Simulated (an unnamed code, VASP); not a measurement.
InPd in VASP and in the unnamed code

Contents of INCAR:

```
SYSTEM = InPd
PREC = Accurate
ENCUT = 520
EDIFF = 1E-6
ISMEAR = 0
SIGMA = 0.15
LREAL = .False.
LASPH = .True.
NELM = 80
ALGO = Fast
ISIF = 2
LWAVE = .False.
LCHARG = .True.
GGA = PE
LELF = .True.
LVHAR = .True.
NBANDS = 18
```

File KPOINTS:

```
regular mesh
0
Gamma
  14 14 14
  0 0 0
```

POSCAR

```
InPd
1.0
    3.1895793701      0.0000000000      0.0000000000
    0.0000000000      3.1895793701      0.0000000000
    0.0000000000      0.0000000000      3.5366320477
In Pd
1 1
Direct
   -0.0215361663      0.0000000000      0.0000000000
    0.5232356657      0.5000000000      0.5000000000
```

Input for the unnamed code:

```yaml
crystal:
  lattice:
    - [3.1895793701, 0.0, 0.0]
    - [0.0, 3.1895793701, 0.0]
    - [0.0, 0.0, 3.5366320477]
  atoms:
    - { symbol: In, position: [-0.0215361663, 0.0, 0.0] }
    - { symbol: Pd, position: [0.5232356657, 0.5, 0.5] }
basis:
  ecutwfc: 420
kpoints:
  mp_grid: { grid: [14, 14, 14] }
hamiltonian:
  xc: pbe
scf:
  occupations: { method: gaussian, width: 0.15 }
output:
  forces: true
  stress: true
  eigenvalues: true
  write_density: true
  write_potential: true
  elf: true
  volumetric_format: npy
```

Change from the starting cell: mode 4 frozen in at -0.077 Å, strain +e along z and -e/2 along x and y +0.0700.

Alike in both runs: task single point; functional PBE; k mesh 14 × 14 × 14; occupations gaussian, width 0.15 eV; no spin polarisation.

|  | VASP | unnamed code |
| --- | --- | --- |
| version | VASP 6.6.1 | unnamed code |
| potentials or method | VASP PAW PBE potentials, release 64 (In_d, Pd) | scalar-relativistic, plane waves, PAW |
| plane-wave cutoff (eV) | 520 | 420 |
| valence electrons in the cell | 23 | 31 |

```csv
,VASP,unnamed code,unnamed code less VASP
gap on the k mesh at the Fermi level (eV),none,none,-
pressure (GPa),1.3,1.3,0.00
"traceless stress, the component that is largest in VASP (GPa)",-1.33,-1.34,-0.009
rms of the force components (eV/Å),0.266,0.262,-0.0042
```

Atom by atom the forces differ by 0.004 eV/Å (rms over components). A gap of «none» marks a metal or a gap that the smearing closes. VASP's potentials hold 23 valence electrons a cell and the unnamed code's 31, so a difference there can come from the potentials and not from the codes.

Time and hardware:

|  | VASP | unnamed code |
| --- | --- | --- |
| wall time | not given | 19 s |
| run on | 1 core | 1 thread |
| processor | Intel Xeon 6975P-C (Granite Rapids) | Intel Xeon 6975P-C (Granite Rapids) |
| launch command | `mpirun -np 1 vasp_std > vasp.out` | `dft run input.yaml --threads 1 --pin off --max-ram 2048MiB --backend cpu --events-out ev --progress --plain --runs-dir out` |

Each time is that of a single run on a shared host, so it is rough. A run may also have computed things that aren't shown. The unnamed code was a development build. These times show the scale of the cost.
